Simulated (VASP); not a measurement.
## Cd4SeS3: single point with PBEsol

The system is Cd4SeS3.

```
Cd Se S
1.0
    -4.16757    0.00000    0.00000
     0.00000    7.21745   -0.00047
     2.08378   -3.60828   -6.78962
Cd Se S
4 1 3
Direct
  0.00548 0.33670 0.01095
  0.49959 0.83503 0.99918
  0.75016 0.42479 0.50032
  0.24393 0.90262 0.48786
  0.81246 0.14488 0.62493
  0.31225 0.64650 0.62450
  0.56389 0.22970 0.12778
  0.05824 0.72578 0.11648
```

| Item | Value |
| --- | --- |
| Program | VASP 6.6.1 |
| Task | single point |
| Functional | PBEsol |
| Potentials or basis | VASP PAW PBE potentials, release 64 (Cd, Se, S) |
| Cutoff | 500 eV |
| k mesh | 4 × 2 × 4 |
| Occupations | gaussian, width 0.02 eV |
| Spin | no spin polarisation |
| Dipole correction | no |
| Further INCAR settings | ALGO = Normal; EDIFF = 1e-06; NBANDS = 46 |

The pressure is 0.4 GPa. The largest force is 0.014 eV/Å and the band gap on the k mesh is 0.86 eV.

Forces in eV/Å, atoms in the order of the input:
```
Cd   0.000  0.007  0.009
Cd   0.000  0.008  0.006
Cd   0.000 -0.010  0.007
Cd   0.000 -0.008  0.008
Se   0.000  0.010 -0.010
S    0.000  0.005 -0.011
S    0.000 -0.009 -0.007
S    0.000 -0.004 -0.001
```

Stress tensor (GPa, compression positive):
```
0.54 0.00 0.00
0.00 0.35 0.00
0.00 0.00 0.30
```

Levels at points of the mesh, in eV from the valence-band top:
| k point | band 33 | band 34 | band 35 | band 36 | band 37 | band 38 | band 39 | band 40 |
| --- | --- | --- | --- | --- | --- | --- | --- | --- |
| (0.00, 0.00, 0.00) | -0.83 | -0.11 | -0.04 | 0.00 | 0.86 | 2.46 | 3.13 | 3.16 |
| (0.50, 0.00, 0.00) | -1.67 | -1.62 | -1.23 | -1.02 | 3.87 | 3.91 | 4.48 | 4.56 |
| (0.00, 0.50, 0.00) | -0.90 | -0.76 | -0.61 | -0.39 | 2.84 | 2.88 | 3.75 | 3.94 |
| (0.50, 0.50, 0.00) | -1.52 | -1.33 | -1.25 | -0.81 | 3.11 | 3.14 | 3.41 | 3.56 |
| (0.00, 0.00, 0.50) | -0.63 | -0.63 | -0.32 | -0.22 | 2.48 | 2.62 | 3.41 | 3.57 |
| (0.00, 0.50, 0.50) | -0.86 | -0.77 | -0.62 | -0.38 | 2.85 | 2.96 | 3.74 | 3.80 |

Wall time 2.7 min on 1 thread of Intel Xeon 8481C (shared host), peak memory 0.35 GiB.

Caveat: the k points lie up to 0.44 Å⁻¹ apart; the PAW data sets were made with another functional, which shifts forces and pressure a little.
